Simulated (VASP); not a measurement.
# Y (Fd-3m) in VASP: further runs, part 3 of 3

VASP 6.6.1. Earlier steps stand in the parts before.

### 6 Electric field gradients, PBE (volume scaled by 1.06)

Contents of INCAR:

```
PREC = Accurate ; ENCUT = 520
EDIFF = 1E-8 ; ISMEAR = -1
SIGMA = 0.05 ; LREAL = F
LASPH = T ; NELM = 100
ALGO = Normal ; ISIF = 2
LWAVE = F ; LCHARG = F
GGA = PE ; LEFG = T
NBANDS = 18
```

Contents of KPOINTS:

```
Automatic mesh
0
Gamma
  9 9 9
```

Contents of POSCAR:

```
Y
1.0
    0.0000000000      3.5879857204      3.5879857204
    3.5879857204      0.0000000000      3.5879857204
    3.5879857204      3.5879857204      0.0000000000
Y
2
Direct
    0.0000000000      0.0000000000      0.0000000000
    0.2500000000      0.2500000000      0.2500000000
```

Potentials or basis: VASP PAW PBE potentials, release 64 (Y_sv).

Started as:

```
cat potpaw_PBE.64/Y_sv/POTCAR > POTCAR
mpirun -np 1 vasp_std > vasp.out
```

OUTCAR:

```text
PREC = Accurate
   ENCUT = 520
   EDIFF = 1E-8
   ISMEAR = -1
   LREAL = F
   LASPH = T
   NELM = 100
   ISIF = 2
   GGA = PE

 ion  position               nearest neighbor table
   1  0.000  0.000  0.000-   2 3.11   2 3.11   2 3.11   2 3.11
   2  0.250  0.250  0.250-   1 3.11   1 3.11   1 3.11   1 3.11

  LATTYP: Found a face centered cubic cell.
 ALAT       =     7.1759714408

  Lattice vectors:

 A1 = (   0.0000000000,   3.5879857204,   3.5879857204)
 A2 = (   3.5879857204,   0.0000000000,   3.5879857204)
 A3 = (   3.5879857204,   3.5879857204,   0.0000000000)

Analysis of symmetry for initial positions (statically):
=====================================================================
 Subroutine PRICEL returns:
 Original cell was already a primitive cell.

 Routine SETGRP: Setting up the symmetry group for a
 face centered cubic supercell.

 Subroutine GETGRP returns: Found 48 space group operations
 (whereof 24 operations were pure point group operations)
 out of a pool of 48 trial point group operations.

The static configuration has the point symmetry T_d .
 The point group associated with its full space group is O_h .

Analysis of symmetry for dynamics (positions and initial velocities):
=====================================================================
 Subroutine PRICEL returns:
 Original cell was already a primitive cell.

 Routine SETGRP: Setting up the symmetry group for a
 face centered cubic supercell.

 Subroutine GETGRP returns: Found 48 space group operations
 (whereof 24 operations were pure point group operations)
 out of a pool of 48 trial point group operations.

The dynamic configuration has the point symmetry T_d .
 The point group associated with its full space group is O_h .

 Subroutine INISYM returns: Found 48 space group operations
 (whereof 24 operations are pure point group operations),
 and found     1 'primitive' translations

----------------------------------------------------------------------------------------

                                     Primitive cell

  volume of cell :      92.3809

  direct lattice vectors                    reciprocal lattice vectors
     0.000000000  3.587985720  3.587985720    -0.139353955  0.139353955  0.139353955
     3.587985720  0.000000000  3.587985720     0.139353955 -0.139353955  0.139353955
     3.587985720  3.587985720  0.000000000     0.139353955  0.139353955 -0.139353955

  length of vectors
     5.074178067  5.074178067  5.074178067     0.241368130  0.241368130  0.241368130

  position of ions in fractional coordinates (direct lattice)
     0.000000000  0.000000000  0.000000000
     0.250000000  0.250000000  0.250000000

  ion indices of the primitive-cell ions
   primitive index   ion index
                 1           1
                 2           2

[... 70 lines left out ...]
   NELM   =    100;   NELMIN=  2; NELMDL= -5     # of ELM steps
   EDIFF  = 0.1E-07   stopping-criterion for ELM
   LREAL  =      F    real-space projection
   EDIFFG = 0.1E-06   stopping-criterion for IOM
   NSW    =      0    number of steps for IOM
   IBRION =     -1    ionic relax: 0-MD 1-quasi-New 2-CG
   NFREE  =      0    steps in history (QN), initial steepest desc. (CG)
   ISIF   =      2    stress and relaxation
   ISYM   =      2    0-nonsym 1-usesym 2-fastsym
   POTIM  = 0.5000    time-step for ionic-motion
   TEBEG  =    0.0;   TEEND  =   0.0 temperature during run
   PSTRESS=    0.0 pullay stress
   NELECT =      22.0000    total number of electrons
   NUPDOWN=      -1.0000    fix difference up-down
   EMIN   =  10.00;   EMAX   =-10.00  energy-range for DOS
   EFERMI =   0.00;   METHOD = LEGACY
   ISMEAR =    -1;   SIGMA  =   0.05  broadening in eV -4-tet -1-fermi 0-gaus
   EFERMI_NEDOS =   21; number of points for ismear=-14 and -15
   IALGO  =     38    algorithm
   IMIX   =      4    mixing-type and parameters
     AMIX     =   0.40;   BMIX     =  1.00
     AMIX_MAG =   1.60;   BMIX_MAG =  1.00
  volume/ion in A,a.u.               =      46.19       311.71
  Fermi-wavevector in a.u.,A,eV,Ry     =   1.014741  1.917582 14.009897  1.029698
  Thomas-Fermi vector in A             =   2.147986
   LORBIT       =      0    0 simple, 1 ext, 2 COOP (PROOUT), +10 PAW based schemes
   GGA     = PE    functional components
   LHFCALC =     F    Hartree Fock is set to
   AEXX    =    0.0000 exact exchange contribution
   IVDW    =     0    specifies the selected vdW correction
   LEPSILON=     F    determine dielectric tensor
   LRPA    =     F    only Hartree local field effects (RPA)
 non-spin polarized calculation
  energy-cutoff  :      520.00
  volume of cell :       92.38
 maximum number of plane-waves:      2517
 NGX is ok and might be reduce to    40
   NGX = 19   NGY = 19   NGZ = 19

 number of electron      21.9999999 magnetization

 Free energy of the ion-electron system (eV)
  ---------------------------------------------------
  ext. energy  EPLUGINS =         0.00000000
  ---------------------------------------------------
  free energy    TOTEN  =        -8.91965970 eV

  energy without entropy =       -8.88366350  energy(sigma->0) =       -8.90166160

 E-fermi :   1.1462     XC(G=0):  -7.9885

 val. band max:        1.1280722039   @ k =   0.4444   0.0000   0.0000
 cond. band min:       1.1586831283   @ k =   0.0000   0.0000   0.0000
 fundamental gap:      0.0306109245
 Fermi energy:         1.1462369541

 k-point     1 :       0.0000    0.0000    0.0000
  band No.  band energies     occupation
      1     -42.2326      2.00000
      2     -42.0081      2.00000
      3     -22.3936      2.00000
      4     -22.3936      2.00000
      5     -22.3936      2.00000
      6     -21.8790      2.00000
[... 481 lines left out ...]
      5     -22.1883      2.00000
      6     -22.0998      2.00000
[... 10 lines left out ...]
     17       3.9585      0.00000
     18       3.9585      0.00000

 [... further k-points ...]
[... 5 lines left out ...]
  --------------------------------------------------------------------------------------
  -------------------------------------------------------------------------------------
  Total       -0.2606434     -0.2606434     -0.2606434      0.0000000      0.0000000     -0.0000000
  in kB       -4.5203833     -4.5203833     -4.5203833      0.0000000      0.0000000     -0.0000000
  external PRESSURE =      -4.5203833 kB  Pullay stress =       0.0000000 kB

 VOLUME and BASIS-vectors are now :
 -----------------------------------------------------------------------------
  energy-cutoff  :      520.00
  volume of cell :       92.38
      direct lattice vectors                 reciprocal lattice vectors
     0.000000000  3.587985720  3.587985720    -0.139353955  0.139353955  0.139353955
     3.587985720  0.000000000  3.587985720     0.139353955 -0.139353955  0.139353955
     3.587985720  3.587985720  0.000000000     0.139353955  0.139353955 -0.139353955

 POSITION                                       TOTAL-FORCE (eV/Angst)
 -----------------------------------------------------------------------------------
      0.00000      0.00000      0.00000         0.000000     -0.000000      0.000000
      1.79399      1.79399      1.79399        -0.000000      0.000000     -0.000000
 -----------------------------------------------------------------------------------
    total drift:                               -0.000000     -0.000000      0.000000

  FREE ENERGIE OF THE ION-ELECTRON SYSTEM (eV)
  ---------------------------------------------------
  free  energy   TOTEN  =        -8.9196596996 eV

  energy  without entropy=       -8.8836634953  energy(sigma->0) =       -8.90166160

 Electric field gradients (V/A^2)
---------------------------------------------------------------------
 ion       V_xx      V_yy      V_zz      V_xy      V_xz      V_yz
---------------------------------------------------------------------
   1       0.000     0.000    -0.000     0.000     0.000     0.000
   2       0.000    -0.000    -0.000     0.000     0.000     0.000
---------------------------------------------------------------------

 Electric field gradients after diagonalization (V/A^2)
 (convention: |V_zz| > |V_xx| > |V_yy|)
----------------------------------------------------------------------
 ion       V_xx      V_yy      V_zz     asymmetry (V_yy - V_xx)/ V_zz
----------------------------------------------------------------------
   1      -0.000    -0.000     0.000       0.000
   2      -0.000    -0.000     0.000       0.000
----------------------------------------------------------------------

           NMR quadrupolar parameters

 Cq : quadrupolar parameter    Cq=e*Q*V_zz/h
 eta: asymmetry parameters     (V_yy - V_xx)/ V_zz
 Q  : nuclear electric quadrupole moment in mb (millibarn)
----------------------------------------------------------------------
 ion       Cq(MHz)       eta       Q (mb)
----------------------------------------------------------------------
   1       0.000       0.000       1.000
   2       0.000       0.000       1.000
----------------------------------------------------------------------
```

OSZICAR:

```text
N       E                     dE             d eps       ncg     rms          rms(c)
DAV:   1     0.863510620202E+02    0.86351E+02   -0.10983E+04  1260   0.111E+03
DAV:   2    -0.250196295125E+01   -0.88853E+02   -0.87696E+02  1646   0.246E+02
DAV:   3    -0.907649854858E+01   -0.65745E+01   -0.63845E+01  2306   0.381E+01
DAV:   4    -0.928419708644E+01   -0.20770E+00   -0.20679E+00  1584   0.709E+00
DAV:   5    -0.928977149924E+01   -0.55744E-02   -0.55656E-02  1770   0.105E+00    0.166E+01
DAV:   6    -0.892541052349E+01    0.36436E+00   -0.79831E-01  1324   0.377E+00    0.980E+00
DAV:   7    -0.892474888571E+01    0.66164E-03   -0.81121E-01  1880   0.352E+00    0.165E+00
DAV:   8    -0.892104925811E+01    0.36996E-02   -0.15366E-01  1422   0.190E+00    0.492E-01
DAV:   9    -0.892006088474E+01    0.98837E-03   -0.14325E-02  1366   0.565E-01    0.234E-01
DAV:  10    -0.891965127948E+01    0.40961E-03   -0.21307E-03  1822   0.272E-01    0.433E-02
DAV:  11    -0.891965823828E+01   -0.69588E-05   -0.12352E-04  1784   0.572E-02    0.312E-02
DAV:  12    -0.891966360844E+01   -0.53702E-05   -0.16811E-05  1562   0.316E-02    0.437E-02
DAV:  13    -0.891965941225E+01    0.41962E-05   -0.10335E-05  1474   0.213E-02    0.248E-03
DAV:  14    -0.891965970569E+01   -0.29344E-06   -0.12460E-06  1816   0.478E-03    0.316E-03
DAV:  15    -0.891965969964E+01    0.60472E-08   -0.73867E-08  1280   0.189E-03
   1 F= -.89196597E+01 E0= -.89016616E+01  d E =-.359962E-01
```

Wall time 54 s (1 thread of Intel Xeon Platinum 8375C at 2.90GHz (Ice Lake), shared host); peak memory 0.27 GiB.

Results:

```yaml
Free_energy: -8.9197 eV
Pressure: -0.5 GPa
Band_gap_on_the_k_mesh: zero (band 11 reaches 1.56 eV, above the bottom of band 12 at 0.89 eV)
```

Levels at points of the mesh, in eV from the Fermi level:
```
           k point  band 9  band 10  band 11  band 12  band 13  band 14
(0.00, 0.00, 0.00)   -3.59     0.01     0.01     0.41     0.41     0.41
```

Caveat: without QUAD_EFG the Cq values of the log hold for a quadrupole moment of 1 mb, not for the nuclei.

### 7 Overview

| cell | gap on the mesh (eV) | pressure (GPa) |
| --- | --- | --- |
| a = 4.876 Å, angles 60.0°, 2 atoms | none | 0.9 |
| a = 4.943 Å, angles 60.0°, 2 atoms | none | 0.3 |
| a = 5.010 Å, angles 60.0°, 2 atoms | none | -0.2 |
| a = 5.074 Å, angles 60.0°, 2 atoms | none | -0.5 |

Alike in all rows: task electric field gradients; level PBE; potentials or basis VASP PAW PBE potentials, release 64 (Y_sv); no spin polarisation; k mesh 9 × 9 × 9; cutoff (eV) 520; smearing fermi-dirac 0.05 eV.

Absolute energies hang on the potentials; compare differences alone.
